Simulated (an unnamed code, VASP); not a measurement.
## Two plane-wave programs on V

```
V
1.0
    -1.53428    1.53428    1.53428
     1.53428   -1.53428    1.53428
     1.53428    1.53428   -1.53428
V
1
Direct
  0.00000 0.00000 0.00000
```

Alike in both runs: task single point; functional r2SCAN; dispersion D3(BJ); k mesh 12 × 12 × 12; occupations fermi-dirac, width 0.05 eV; collinear spin.

```csv
,VASP,unnamed code
version,VASP 6.6.1,unnamed code
potentials or method,"VASP PAW PBE potentials, release 64 (V_sv)",unnamed-code PAW
plane-wave cutoff (eV),520,500
valence electrons in the cell,13,13
```

```csv
,VASP,unnamed code,unnamed code less VASP
gap on the k mesh at the Fermi level (eV),none,none,-
pressure (GPa),-16.7,-15.8,+0.89
net moment per atom (μB),0.00,0.58,+0.583
size of the moment on the site where the two differ most (μB),0.00,0.48,+0.482
```

The net moments are unlike, so the other rows may belong to different states. VASP's potentials were made for PBE, not for r2SCAN. Site moments also hang on the region over which each program counts them. A gap of «none» marks a metal or a gap that the smearing closes.

Noted on the unnamed code's run: the magnetic or orbital state may not be the lowest.

Cost of the runs:

- unnamed code: 5.6 s of wall time on 2 threads of an Arm Neoverse N1, started by `dft run input.yaml --threads 2 --pin off --max-ram 5120MiB --backend cpu --events-out ev --progress --plain --runs-dir out`.

Each time is that of a single run on a host shared with other jobs, which can slow it. A time includes anything else that the run computed. The unnamed code was a development build.
